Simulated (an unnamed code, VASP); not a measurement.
## One calculation of Rh, two programs

The input INCAR:

```
ALGO = Fast ; EDIFF = 1E-6
ENCUT = 520 ; GGA = PS
ISIF = 2 ; ISMEAR = 0
LASPH = T ; LCHARG = F
LREAL = F ; LWAVE = F
NBANDS = 38 ; NELM = 100
PREC = Accurate ; SIGMA = 0.15
```

KPOINTS

```
k-points
0
Gamma
  18 18 6
```

The input POSCAR:

```
Rh
1.0
    2.7291000000      0.0000000000      0.0000000000
   -1.3645500000      2.3634699295      0.0000000000
    0.0000000000      0.0000000000      9.4257000000
Rh
4
Direct
    0.0000000000      0.0000000000      0.0000000000
    0.3333333333      0.6666666667      0.2500000000
    0.0000000000      0.0000000000      0.5000000000
    0.6666666667      0.3333333333      0.7500000000
```

Input for the unnamed code:

```yaml
crystal:
  lattice:
    - [2.7291, 0.0, 0.0]
    - [-1.36455, 2.3634699295, 0.0]
    - [0.0, 0.0, 9.4257]
  atoms:
    - { symbol: Rh, position: [0.0, 0.0, 0.0] }
    - { symbol: Rh, position: [0.3333333333, 0.6666666667, 0.25] }
    - { symbol: Rh, position: [0.0, 0.0, 0.5] }
    - { symbol: Rh, position: [0.6666666667, 0.3333333333, 0.75] }
basis:
  ecutwfc: 420
kpoints:
  mp_grid: { grid: [18, 18, 6] }
hamiltonian:
  xc: pbesol
  pseudopotentials: { kind: paw, paw: { folder: soft_1 } }
scf:
  occupations: { method: gaussian, width: 0.15 }
output:
  forces: true
  stress: true
  eigenvalues: true
```

Alike in both runs: task single point; functional PBEsol; k mesh 18 × 18 × 6; occupations gaussian, width 0.15 eV; no spin polarisation.

```csv
,VASP,unnamed code
version,VASP 6.6.1,unnamed code
potentials or method,"VASP PAW PBE potentials, release 64 (Rh_pv)","scalar-relativistic, plane waves, PAW"
plane-wave cutoff (eV),520,420
valence electrons in the cell,60,68
```

```csv
,VASP,unnamed code,unnamed code less VASP
gap on the k mesh at the Fermi level (eV),none,none,-
pressure (GPa),-24.4,-24.4,+0.01
"traceless stress, the component that is largest in VASP (GPa)",-8.72,-8.74,-0.017
```

VASP's potentials were made for PBE, not for PBEsol, and the unnamed code warns of the same on its side. A gap of «none» marks a metal or a gap that the smearing closes. VASP's potentials hold 60 valence electrons a cell and the unnamed code's 68, so a difference there can come from the potentials and not from the codes.

How long it took:

- unnamed code: 9.9 s of wall time on 2 threads of an Arm Neoverse V1, started by `dft run input.yaml --threads 2 --pin off --max-ram 4096MiB --backend cpu --events-out ev --progress --plain --runs-dir out`.

Each time is that of a single run on a host shared with other jobs, which can slow it. A time includes anything else that the run computed. The unnamed code was a development build. These times show the scale of the cost.
